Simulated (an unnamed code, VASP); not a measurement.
# Two plane-wave programs on Zn3PAu

```
CELL_PARAMETERS angstrom
4.19479 0.00000 0.00000
0.00000 4.19479 0.00000
0.00000 0.00000 4.19479
ATOMIC_POSITIONS crystal
Zn 0.00000 0.50000 0.50000
Zn 0.50000 0.00000 0.50000
Zn 0.50000 0.50000 0.00000
P 0.00000 0.00000 0.00000
Au 0.50000 0.50000 0.50000
```

Alike in both runs: task relaxation of cell and atoms; functional PBE; k mesh 4 × 4 × 4; occupations gaussian, width 0.1 eV; no spin polarisation.

```csv
,VASP,unnamed code
version,VASP 6.6.1,unnamed code
potentials or method,"VASP PAW PBE potentials, release 64 (Zn, P, Au), cutoff 600 eV","scalar-relativistic, plane waves, PAW"
valence electrons in the cell,52,60
```

VASP gave:

| Quantity | Value |
| --- | --- |
| gap on the k mesh at the Fermi level, each at its own relaxed structure (eV) | none |
| relaxed volume (Å³/atom) | 22.75 |
| relaxed length of the cell vector where the two differ most in proportion (Å) | 4.845 |

Task: What did the unnamed code give for the same quantities?

Result: gap on the k mesh at the Fermi level, each at its own relaxed structure (eV): none; relaxed volume (Å³/atom): 22.71; relaxed length of the cell vector where the two differ most in proportion (Å): 4.843.

A gap of «none» marks a metal or a gap that the smearing closes. VASP's potentials hold 52 valence electrons a cell and the unnamed code's 60, so a difference there can come from the potentials and not from the codes.

The k mesh is coarse, so the values compare programs but aren't converged. Neither program's run includes spin-orbit coupling. Noted on VASP's run: the volume moved by over 15 %.

How long it took:

- unnamed code: 26 s of wall time on 1 thread of an Arm Neoverse V1, started by `dft run input.yaml --threads 1 --pin off --max-ram 2560MiB --backend cpu --events-out ev --progress --plain --runs-dir out`.

Each run was timed once on a host shared with other jobs, which can slow it. The unnamed code's time covers its whole relaxation, of 9 steps. The unnamed code was a development build. These times show the scale of the cost.
